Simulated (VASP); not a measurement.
# SiC (Cc) in VASP: single point with PBE

Aim: the single point of SiC with PBE.

Program: VASP 6.6.1. These are calculated values, not measurements. Logs are shortened: lines on timing, memory, paths and dates and some standing lists are left out, and cuts for length are marked.

### Step 1. The cell of the first run

The typed cell holds 32 atoms: a = 6.188 Å, b = 6.188 Å, c = 10.129 Å, α = 90.00°, β = 90.00°, γ = 120.00°.

### Step 2. Single point, PBE

Input file INCAR:

```
PREC     = Accurate       # precision mode
ENCUT    = 600            # plane-wave cutoff, eV
EDIFF    = 1E-6           # SCF threshold, eV
ISMEAR   = -1             # smearing method
SIGMA    = 0.01           # smearing width, eV
LREAL    = Auto         
LASPH    = True           # aspherical terms in the spheres
NELM     = 120            # most SCF steps
ALGO     = Normal         # electronic algorithm
ISIF     = 2              # what is computed and relaxed
LWAVE    = False          # write WAVECAR
LCHARG   = False          # write CHGCAR
GGA      = PE             # functional
NBANDS   = 86             # bands
GGA_COMPAT= False
```

Input file KPOINTS:

```
Automatic mesh
0
Gamma
  1 1 1
  0.25 0.25 0.25
```

Input file POSCAR:

```
SiC
1.0
    6.1879230200      0.0000000589      0.0000000000
   -3.0939615610      5.3588985106      0.0000000000
    0.0000000000      0.0000000000     10.1287833700
Si C
16 16
Direct
    0.3345557756      0.1657349005      0.9375833781
    0.1657349005      0.3345557756      0.4375833781
    0.0009727505     -0.0013524543      0.6875845555
   -0.0013524543      0.0009727505      0.1875845555
    0.3345557756      0.6657349005      0.9375833781
    0.1657349005      0.8345557756      0.4375833781
    0.0009727505      0.4986475457      0.6875845555
   -0.0013524543      0.5009727505      0.1875845555
    0.8345557756      0.1657349005      0.9375833781
    0.6657349005      0.3345557756      0.4375833781
    0.5009727505     -0.0013524543      0.6875845555
    0.4986475457      0.0009727505      0.1875845555
    0.8345557756      0.6657349005      0.9375833781
    0.6657349005      0.8345557756      0.4375833781
    0.5009727505      0.4986475457      0.6875845555
    0.4986475457      0.5009727505      0.1875845555
    0.3351518742      0.1645618385      0.7501244837
    0.1645618385      0.3351518742      0.2501244837
   -0.0001746880      0.0005500030      0.5007065826
    0.0005500030     -0.0001746880      0.0007065827
    0.3351518742      0.6645618385      0.7501244837
    0.1645618385      0.8351518742      0.2501244837
   -0.0001746880      0.5005500030      0.5007065826
    0.0005500030      0.4998253120      0.0007065827
    0.8351518742      0.1645618385      0.7501244837
    0.6645618385      0.3351518742      0.2501244837
    0.4998253120      0.0005500030      0.5007065826
    0.5005500030     -0.0001746880      0.0007065827
    0.8351518742      0.6645618385      0.7501244837
    0.6645618385      0.8351518742      0.2501244837
    0.4998253120      0.5005500030      0.5007065826
    0.5005500030      0.4998253120      0.0007065827
```

Potentials or basis: VASP PAW PBE potentials, release 64 (Si, C).

The run is started by

```console
> cat potpaw_PBE.64/Si/POTCAR potpaw_PBE.64/C/POTCAR > POTCAR
> mpirun -np 1 vasp_std > vasp.out
```

OUTCAR:

```text
PREC = Accurate
   ENCUT = 600
   EDIFF = 1E-6
   ISMEAR = -1
   LREAL = Auto
   LASPH = True
   NELM = 120
   ISIF = 2
   GGA = PE

 ion  position               nearest neighbor table
   1  0.335  0.166  0.938-  28 1.89  17 1.90  20 1.90  32 1.90  12 3.09   9 3.09   9 3.09   5 3.09
                             5 3.09  13 3.09  13 3.09  15 3.10  11 3.10   3 3.10  16 3.10   4 3.11
   2  0.166  0.335  0.438-  23 1.89  18 1.90  19 1.90  31 1.90   7 3.09  10 3.09  10 3.09   6 3.09
                             6 3.09  14 3.09  14 3.09  16 3.10   8 3.10   4 3.10  15 3.10   3 3.11
   3  0.001  0.999  0.688-  25 1.89  19 1.89  29 1.90  17 1.90   6 3.09  11 3.09  11 3.09   7 3.09
                             7 3.09  15 3.09  15 3.09  13 3.10   9 3.10   1 3.10  14 3.10   2 3.11
   4  0.999  0.001  0.188-  22 1.89  20 1.89  30 1.90  18 1.90   9 3.09  12 3.09  12 3.09   8 3.09
                             8 3.09  16 3.09  16 3.09  14 3.10   6 3.10   2 3.10  13 3.10   1 3.11
   5  0.335  0.666  0.938-  32 1.89  21 1.90  24 1.90  28 1.90  16 3.09  13 3.09  13 3.09   1 3.09
                             1 3.09   9 3.09   9 3.09  11 3.10  15 3.10   7 3.10  12 3.10   8 3.11
   6  0.166  0.835  0.438-  19 1.89  22 1.90  23 1.90  27 1.90   3 3.09  14 3.09  14 3.09   2 3.09
                             2 3.09  10 3.09  10 3.09  12 3.10   4 3.10   8 3.10  11 3.10   7 3.11
   7  0.001  0.499  0.688-  29 1.89  23 1.89  25 1.90  21 1.90   2 3.09  15 3.09  15 3.09   3 3.09
                             3 3.09  11 3.09  11 3.09   9 3.10  13 3.10   5 3.10  10 3.10   6 3.11
   8  0.999  0.501  0.188-  18 1.89  24 1.89  26 1.90  22 1.90  13 3.09  16 3.09  16 3.09   4 3.09
                             4 3.09  12 3.09  12 3.09  10 3.10   2 3.10   6 3.10   9 3.10   5 3.11
   9  0.835  0.166  0.938-  20 1.89  25 1.90  28 1.90  24 1.90   4 3.09   1 3.09   1 3.09  13 3.09
[... 38 lines left out ...]
 A1 = (   6.1879230200,   0.0000000589,   0.0000000000)
 A2 = (  -3.0939615610,   5.3588985106,   0.0000000000)
 A3 = (   0.0000000000,   0.0000000000,  10.1287833700)

Analysis of symmetry for initial positions (statically):
=====================================================================
 Subroutine PRICEL returns following result:

  LATTYP: Found a hexagonal cell.
 ALAT       =     3.0939615100
 C/A-ratio  =     3.2737263658

  Lattice vectors:

 A1 = (   3.0939615100,   0.0000000294,   0.0000000000)
 A2 = (  -1.5469807805,   2.6794492553,   0.0000000000)
 A3 = (   0.0000000000,   0.0000000000,  10.1287833700)

   4 primitive cells build up your supercell.

 Routine SETGRP: Setting up the symmetry group for a
 hexagonal supercell.

 Subroutine GETGRP returns: Found  2 space group operations
 (whereof  1 operations were pure point group operations)
 out of a pool of 24 trial point group operations.

The static configuration has the point symmetry C_1 .
 The point group associated with its full space group is C_1h.

Analysis of symmetry for dynamics (positions and initial velocities):
=====================================================================
 Subroutine PRICEL returns following result:

  LATTYP: Found a hexagonal cell.
 ALAT       =     3.0939615100
 C/A-ratio  =     3.2737263658

  Lattice vectors:

 A1 = (   3.0939615100,   0.0000000294,   0.0000000000)
 A2 = (  -1.5469807805,   2.6794492553,   0.0000000000)
 A3 = (   0.0000000000,   0.0000000000,  10.1287833700)

   4 primitive cells build up your supercell.

 Routine SETGRP: Setting up the symmetry group for a
 hexagonal supercell.

 Subroutine GETGRP returns: Found  2 space group operations
 (whereof  1 operations were pure point group operations)
 out of a pool of 24 trial point group operations.

The dynamic configuration has the point symmetry C_1 .
 The point group associated with its full space group is C_1h.

 Subroutine INISYM returns: Found  2 space group operations
 (whereof  1 operations are pure point group operations),
 and found     4 'primitive' translations

----------------------------------------------------------------------------------------

                                     Primitive cell

  volume of cell :      83.9688

  direct lattice vectors                    reciprocal lattice vectors
     3.093961510  0.000000029  0.000000000     0.323210225  0.186605514  0.000000000
    -1.546980780  2.679449255  0.000000000    -0.000000004  0.373211022  0.000000000
     0.000000000  0.000000000 10.128783370     0.000000000  0.000000000  0.098728541

  length of vectors
     3.093961510  3.093961513 10.128783370     0.373211022  0.373211022  0.098728541

  position of ions in fractional coordinates (direct lattice)
     0.669111551  0.331469801  0.937583378
     0.331469801  0.669111551  0.437583378
     0.001945501  0.997295091  0.687584556
     0.997295091  0.001945501  0.187584556
     0.670303748  0.329123677  0.750124484
     0.329123677  0.670303748  0.250124484
     0.999650624  0.001100006  0.500706583
     0.001100006  0.999650624  0.000706583

  ion indices of the primitive-cell ions
   primitive index   ion index
                 1           1
                 2           2
                 3          11
                 4          12
                 5          17
                 6          18
                 7          27
                 8          28

----------------------------------------------------------------------------------------

 KPOINTS: Automatic mesh

Automatic generation of k-mesh.
 Grid dimensions read from file:
 generate k-points for:    1    1    1

 Generating k-lattice:

  Cartesian coordinates                     Fractional coordinates (reciprocal lattice)
     0.161605112  0.093302757  0.000000000     1.000000000  0.000000000  0.000000000
    -0.000000002  0.186605511  0.000000000     0.000000000  1.000000000  0.000000000
     0.000000000  0.000000000  0.098728541     0.000000000  0.000000000  1.000000000

  Length of vectors
     0.186605511  0.186605511  0.098728541

  Shift w.r.t. Gamma in fractional coordinates (k-lattice)
     0.250000000  0.250000000  0.250000000

 Subroutine IBZKPT returns following result:
 ===========================================

 Found      4 irreducible k-points:

 Following reciprocal coordinates:
            Coordinates               Weight
  0.250000  0.250000  0.250000      2.000000
 -0.250000  0.500000  0.250000      4.000000
  0.500000  0.250000  0.250000      4.000000
 -0.250000 -0.250000  0.250000      2.000000
   k-points           NKPTS =      4   k-points in BZ     NKDIM =      4   number of bands    NBANDS=     86
   number of dos      NEDOS =    301   number of ions     NIONS =     32
   total plane-waves  NPLWV = 210000
   dimension x,y,z NGX =    50 NGY =   50 NGZ =   84
   dimension x,y,z NGXF=   100 NGYF=  100 NGZF=  168
   ions per type =              16  16
   NGX,Y,Z   is equivalent  to a cutoff of  13.43, 13.43, 13.79 a.u.
   NGXF,Y,Z  is equivalent  to a cutoff of  26.87, 26.87, 27.57 a.u.
 SYSTEM =  unknown system
   PREC   = accura    normal or accurate (medium, high low for compatibility)
   ISTART =      0    job   : 0-new  1-cont  2-samecut
   ICHARG =      2    charge: 1-file 2-atom 10-const
   ISPIN  =      1    spin polarized calculation?
   LNONCOLLINEAR =      F non collinear calculations
   LSORBIT =      F    spin-orbit coupling
   LASPH  =      T    aspherical Exc in radial PAW
   ENCUT  =  600.0 eV  44.10 Ry    6.64 a.u.  12.36 12.36 20.23*2*pi/ulx,y,z
   NELM   =    120;   NELMIN=  2; NELMDL= -5     # of ELM steps
   EDIFF  = 0.1E-05   stopping-criterion for ELM
   LREAL  =      T    real-space projection
   EDIFFG = 0.1E-04   stopping-criterion for IOM
   NSW    =      0    number of steps for IOM
   IBRION =     -1    ionic relax: 0-MD 1-quasi-New 2-CG
   NFREE  =      0    steps in history (QN), initial steepest desc. (CG)
   ISIF   =      2    stress and relaxation
   ISYM   =      2    0-nonsym 1-usesym 2-fastsym
   POTIM  = 0.5000    time-step for ionic-motion
   TEBEG  =    0.0;   TEEND  =   0.0 temperature during run
   PSTRESS=    0.0 pullay stress
   NELECT =     128.0000    total number of electrons
   NUPDOWN=      -1.0000    fix difference up-down
   EMIN   =  10.00;   EMAX   =-10.00  energy-range for DOS
   EFERMI =   0.00;   METHOD = LEGACY
   ISMEAR =    -1;   SIGMA  =   0.01  broadening in eV -4-tet -1-fermi 0-gaus
   EFERMI_NEDOS =   21; number of points for ismear=-14 and -15
   IALGO  =     38    algorithm
   IMIX   =      4    mixing-type and parameters
     AMIX     =   0.40;   BMIX     =  1.00
     AMIX_MAG =   1.60;   BMIX_MAG =  1.00
  volume/ion in A,a.u.               =      10.50        70.83
  Fermi-wavevector in a.u.,A,eV,Ry     =   1.186913  2.242940 19.167379  1.408763
  Thomas-Fermi vector in A             =   2.323076
   LORBIT       =      0    0 simple, 1 ext, 2 COOP (PROOUT), +10 PAW based schemes
   GGA     = PE    functional components
   LHFCALC =     F    Hartree Fock is set to
   AEXX    =    0.0000 exact exchange contribution
   IVDW    =     0    specifies the selected vdW correction
   LEPSILON=     F    determine dielectric tensor
   LRPA    =     F    only Hartree local field effects (RPA)
 non-spin polarized calculation
  energy-cutoff  :      600.00
  volume of cell :      335.88
 maximum number of plane-waves:     11200
 NGX is ok and might be reduce to    50

 number of electron     127.9999999 magnetization

 Free energy of the ion-electron system (eV)
  ---------------------------------------------------
  ext. energy  EPLUGINS =         0.00000000
  ---------------------------------------------------
  free energy    TOTEN  =      -247.06599746 eV

  energy without entropy =     -247.06599746  energy(sigma->0) =     -247.06599746

 E-fermi :   7.6377     XC(G=0): -11.3090

 val. band max:        7.3494510356   @ k =  -0.2500  -0.2500   0.2500
 cond. band min:      11.5239773513   @ k =  -0.2500   0.5000   0.2500
 fundamental gap:      4.1745263157
 Fermi energy:         7.6377045231

 k-point     1 :       0.2500    0.2500    0.2500
  band No.  band energies     occupation
      1      -6.5316      2.00000
      2      -5.9497      2.00000
      3      -5.5244      2.00000
      4      -5.5244      2.00000
      5      -4.9714      2.00000
      6      -4.9714      2.00000
[... 305 lines left out ...]
     75      13.5190      0.00000
     76      13.5952      0.00000
 [bands above 76 left out]

------------------------ aborting loop because EDIFF is reached ----------------------------------------

  FORCE on cell =-STRESS in cart. coord.  units (eV):
  Direction    XX          YY          ZZ          XY          YZ          ZX
  --------------------------------------------------------------------------------------
  -------------------------------------------------------------------------------------
  Total       -6.2247229     -7.5936809      5.2096442     -1.1855523     -0.0174624     -0.0100819
  in kB      -29.6929185    -36.2230658     24.8508316     -5.6552731     -0.0832986     -0.0480924
  external PRESSURE =     -13.6883842 kB  Pullay stress =       0.0000000 kB

 VOLUME and BASIS-vectors are now :
 -----------------------------------------------------------------------------
  energy-cutoff  :      600.00
  volume of cell :      335.88
      direct lattice vectors                 reciprocal lattice vectors
     6.187923020  0.000000059  0.000000000     0.161605112  0.093302757  0.000000000
    -3.093961561  5.358898511  0.000000000    -0.000000002  0.186605511  0.000000000
     0.000000000  0.000000000 10.128783370     0.000000000  0.000000000  0.098728541

 POSITION                                       TOTAL-FORCE (eV/Angst)
 -----------------------------------------------------------------------------------
      1.55743      0.88816      9.49658        -0.093314      0.053105     -0.007967
     -0.00955      1.79285      4.43219         0.092648     -0.054260     -0.007967
     -3.08376      5.35165      6.96440         0.081044     -0.034419     -0.019511
      6.17654      0.00521      1.90000        -0.070330      0.052977     -0.019511
      0.01045      3.56761      9.49658        -0.093314      0.053105     -0.007967
     -1.55653      4.47230      4.43219         0.092648     -0.054260     -0.007967
[... 24 lines left out ...]
      1.54420      2.68240      5.07155        -0.073902      0.031345      0.013194
      1.55092      2.67851      0.00716         0.064097     -0.048328      0.013194
 -----------------------------------------------------------------------------------
    total drift:                               -0.000573     -0.000992      0.026967

  FREE ENERGIE OF THE ION-ELECTRON SYSTEM (eV)
  ---------------------------------------------------
  free  energy   TOTEN  =      -247.0659974627 eV

  energy  without entropy=     -247.0659974627  energy(sigma->0) =     -247.06599746
```

Run time: 4.7 min. Hardware: 1 thread of Intel Xeon (Emerald Rapids), shared host; peak memory 0.49 GiB.

What came out:

| Quantity | Value |
| --- | --- |
| Free energy | -247.0660 eV |
| Pressure | -1.4 GPa |
| Largest force | 0.174 eV/Å |
| Band gap on the k mesh | 4.17 eV |

Forces in eV/Å, atoms in the order of the input:
```
Si  -0.093  0.053 -0.008
Si   0.093 -0.054 -0.008
Si   0.081 -0.034 -0.020
Si  -0.070  0.053 -0.020
Si  -0.093  0.053 -0.008
Si   0.093 -0.054 -0.008
Si   0.081 -0.034 -0.020
Si  -0.070  0.053 -0.020
Si  -0.093  0.053 -0.008
Si   0.093 -0.054 -0.008
Si   0.081 -0.034 -0.020
Si  -0.070  0.053 -0.020
Si  -0.093  0.053 -0.008
Si   0.093 -0.054 -0.008
Si   0.081 -0.034 -0.020
Si  -0.070  0.053 -0.020
C   -0.150  0.087  0.014
C    0.150 -0.087  0.014
C   -0.074  0.031  0.013
C    0.064 -0.048  0.013
C   -0.150  0.087  0.014
C    0.150 -0.087  0.014
C   -0.074  0.031  0.013
C    0.064 -0.048  0.013
C   -0.150  0.087  0.014
C    0.150 -0.087  0.014
C   -0.074  0.031  0.013
C    0.064 -0.048  0.013
C   -0.150  0.087  0.014
C    0.150 -0.087  0.014
C   -0.074  0.031  0.013
C    0.064 -0.048  0.013
```

Stress tensor (GPa, compression positive):
```
-2.97 -0.57  0.00
-0.57 -3.62 -0.01
 0.00 -0.01  2.49
```

Caveat: the k points lie up to 0.59 Å⁻¹ apart; a shifted mesh leaves out Γ, where band edges can lie. A k mesh can miss the band edges.
